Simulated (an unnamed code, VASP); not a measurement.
One calculation of Ga2O3, two programs

```
Ga O
1.0
     6.12741   -1.51956   -0.00256
     6.12741    1.51956   -0.00256
    -1.38364    0.00000    5.52826
Ga O
4 6
Direct
  0.34044 0.34044 0.68762
  0.65956 0.65956 0.31238
  0.91139 0.91139 0.20905
  0.08861 0.08861 0.79095
  0.50228 0.50228 0.74334
  0.49772 0.49772 0.25666
  0.82680 0.82680 0.43761
  0.17320 0.17320 0.56239
  0.16542 0.16542 0.10706
  0.83458 0.83458 0.89294
```

Change from the starting cell: uniaxial_z strain -2.0%.

Alike in both runs: task single point; functional PBE; k mesh 8 × 8 × 4; occupations fermi-dirac, width 0.02 eV; no spin polarisation.

|  | VASP | unnamed code |
| --- | --- | --- |
| version | VASP 6.6.1 | unnamed code |
| potentials or method | VASP PAW PBE potentials, release 64 (Ga_d, O) | plane waves, PAW |
| plane-wave cutoff (eV) | 520 | 420 |
| valence electrons in the cell | 88 | 88 |

```csv
,VASP,unnamed code,unnamed code less VASP
gap on the k mesh at the Fermi level (eV),2.49,2.50,+0.011
pressure (GPa),13.0,12.4,-0.65
"traceless stress, the component that is largest in VASP (GPa)",2.72,2.78,+0.064
rms of the force components (eV/Å),0.069,0.066,-0.0031
```

Atom by atom the forces differ by 0.011 eV/Å (rms over components). With one functional, cell and mesh, what is left measures potentials, basis and numerics.

Cost of the runs:

|  | VASP | unnamed code |
| --- | --- | --- |
| wall time | not given | 11 s |
| run on | 1 core | 2 threads |
| processor | Intel Xeon 6975P-C (Granite Rapids) | AMD EPYC 7R13 (Zen 3) |
| launch command | `mpirun -np 1 vasp_std > vasp.out` | `dft run input.yaml --threads 2 --pin off --max-ram 29491MiB --backend cpu --events-out ev --progress --plain --runs-dir out` |

Each time is that of a single run on a shared host, so it is rough. A time includes anything else that the run computed. The unnamed code was a development build. These times show the scale of the cost.
